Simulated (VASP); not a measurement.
Crystal: Li4MoAs2.

```xyz
7
Lattice="-1.9706 1.9706 6.4269 1.9706 -1.9706 6.4269 1.9706 1.9706 -6.4269" Properties=species:S:1:pos:R:3 pbc="T T T"
Li    0.0000    1.9706    0.0000
Li    1.9706    0.0000    0.0000
Li    0.0000    0.0000    1.9706
Li    0.0000    0.0000   10.8832
Mo    0.0000    0.0000    0.0000
As    0.0000    0.0000    4.5473
As    0.0000    0.0000    8.3065
```

* Program: VASP 6.6.1
* Task: relaxation of cell and atoms
* Functional: PBE
* Potentials or basis: VASP PAW PBE potentials, release 64 (Li_sv, Mo_sv, As)
* Cutoff: 600 eV
* k mesh: 6 × 6 × 6
* Occupations: gaussian, width 0.1 eV
* Spin: no spin polarisation

At the start: pressure 17.9 GPa; volume 14.26 Å³/atom.

Q: How do energy, volume and symmetry change on relaxing?

A: Over 12 steps the energy falls by 622.3 meV/atom and the volume is 19.23 Å³/atom (+34.8 %); space group I4/mmm (No. 139, to 0.1 Å) before and after.

Step by step:
```
step  energy change (eV)  largest force (eV/Å)  pressure (GPa)  volume (Å³)
   1              0.0000                4.5032           17.94        99.83
   2             -2.9366                1.8281            1.97       124.72
   3             -3.2844                1.6214           -2.36       139.84
   4             -3.7351                1.2397           -1.89       136.57
   5             -4.1730                0.6682            0.34       129.13
   6             -4.2130                0.4997            1.69       126.38
   7             -4.2076                0.4117            2.55       125.02
   8             -4.3279                0.4913            1.27       132.18
   9             -4.3301                0.3774            1.36       131.33
  10             -4.3471                0.1924           -0.75       136.59
  11             -4.3539                0.0218           -0.05       134.66
  12             -4.3559                0.0095           -0.06       134.60
```

Final structure:
```cif
data_structure
_symmetry_space_group_name_H-M 'P 1'
_symmetry_Int_Tables_number 1
_cell_length_a 7.2812
_cell_length_b 7.2812
_cell_length_c 7.2812
_cell_angle_alpha 143.686
_cell_angle_beta 143.686
_cell_angle_gamma 52.298
_cell_volume 134.60
loop_
_atom_site_label
_atom_site_type_symbol
_atom_site_fract_x
_atom_site_fract_y
_atom_site_fract_z
_atom_site_occupancy
Li1 Li 0.50000 0.00000 0.50000 1
Li2 Li 0.00000 0.50000 0.50000 1
Li3 Li 0.20143 0.20143 0.00000 1
Li4 Li 0.79857 0.79857 0.00000 1
Mo1 Mo 0.00000 0.00000 0.00000 1
As1 As 0.40109 0.40109 0.00000 1
As2 As 0.59891 0.59891 0.00000 1
```

Caveat: the cutoff is under 1.25 times the usual one of these potentials, so pressure, stress and relaxed cells hold a basis-set (Pulay) error; the volume moved by over 15 % at a fixed basis, so the end points are rough.

Time and hardware: the PBE cell relaxation behind this (7 atoms in its input) needed 13 min of wall time on one MPI rank of Intel Xeon 6975P-C (Granite Rapids). Command: `mpirun -np 1 vasp_std > vasp.out`. The host was shared with other jobs.
